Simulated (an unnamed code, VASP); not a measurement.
## One calculation of SiO, two programs

INCAR

```
  PREC = Accurate
  ENCUT = 520
  EDIFF = 1E-7
  ISMEAR = 0
  SIGMA = 0.1
  LREAL = False
  LASPH = True
  NELM = 150
  ALGO = Normal
  ISIF = 2
  LWAVE = False
  LCHARG = False
  ISPIN = 2
  MAGMOM = 0 0 0 0 1 1 1 1
  LORBIT = 11
  GGA = PE
  NBANDS = 34
```

The input KPOINTS:

```
regular mesh
0
Gamma
  4 4 4
```

The input POSCAR:

```
SiO
1.0
    4.3584736334      0.0000000000      0.0000000000
    0.0000000000      4.3584736334      0.0000000000
    0.0000000000      0.0000000000      4.3584736334
Si O
4 4
Direct
    0.1340000000      0.1340000000      0.1340000000
    0.3660000000      0.8660000000      0.6340000000
    0.6340000000      0.3660000000      0.8660000000
    0.8660000000      0.6340000000      0.3660000000
    0.8445000000      0.8445000000      0.8445000000
    0.6555000000      0.1555000000      0.3445000000
    0.3445000000      0.6555000000      0.1555000000
    0.1555000000      0.3445000000      0.6555000000
```

Input for the unnamed code:

```yaml
crystal:
  lattice:
    - [4.3584736334, 0.0, 0.0]
    - [0.0, 4.3584736334, 0.0]
    - [0.0, 0.0, 4.3584736334]
  atoms:
    - { symbol: Si, position: [0.134, 0.134, 0.134] }
    - { symbol: Si, position: [0.366, 0.866, 0.634] }
    - { symbol: Si, position: [0.634, 0.366, 0.866] }
    - { symbol: Si, position: [0.866, 0.634, 0.366] }
    - { symbol: O, position: [0.8445, 0.8445, 0.8445], spin: 1.0 }
    - { symbol: O, position: [0.6555, 0.1555, 0.3445], spin: 1.0 }
    - { symbol: O, position: [0.3445, 0.6555, 0.1555], spin: 1.0 }
    - { symbol: O, position: [0.1555, 0.3445, 0.6555], spin: 1.0 }
basis:
  ecutwfc: 420
kpoints:
  mp_grid: { grid: [4, 4, 4] }
hamiltonian:
  xc: pbe
scf:
  occupations: { method: gaussian, width: 0.1 }
  lower_state_search: "off"
output:
  forces: true
  stress: true
  eigenvalues: true
  populations: true
magnetization:
  spin_polarized: true
```

Alike in both runs: task single point; functional PBE; k mesh 4 × 4 × 4; occupations gaussian, width 0.1 eV; collinear spin.

```csv
,VASP,unnamed code
version,VASP 6.6.1,unnamed code
potentials or method,"VASP PAW PBE potentials, release 64 (Si, O)","scalar-relativistic, plane waves, PAW"
plane-wave cutoff (eV),520,420
valence electrons in the cell,40,40
```

|  | VASP | unnamed code | unnamed code less VASP |
| --- | --- | --- | --- |
| gap on the k mesh at the Fermi level (eV) | none | none | - |
| pressure (GPa) | 2.6 | 2.6 | +0.01 |
| rms of the force components (eV/Å) | 0.516 | 0.520 | +0.0034 |
| net moment per atom (μB) | 0.00 | 0.00 | 0.000 |

Atom by atom the forces differ by 0.003 eV/Å (rms over components). A gap of «none» marks a metal or a gap that the smearing closes. The unnamed code's warnings: seeded moment not kept.

The k mesh is coarse, so the values compare programs but aren't converged.

How long it took:

|  | unnamed code | VASP |
| --- | --- | --- |
| wall time | 4.5 s | not given |
| run on | 1 thread | 1 core |
| processor | Intel Xeon 6975P-C (Granite Rapids) | Intel Xeon 6975P-C (Granite Rapids) |
| launch command | `dft run input.yaml --threads 1 --pin off --max-ram 2560MiB --backend cpu --events-out ev --progress --plain --runs-dir out` | `mpirun -np 1 vasp_std > vasp.out` |

Each time is that of a single run on a host shared with other jobs, which can slow it. A time includes anything else that the run computed. The unnamed code was a development build.
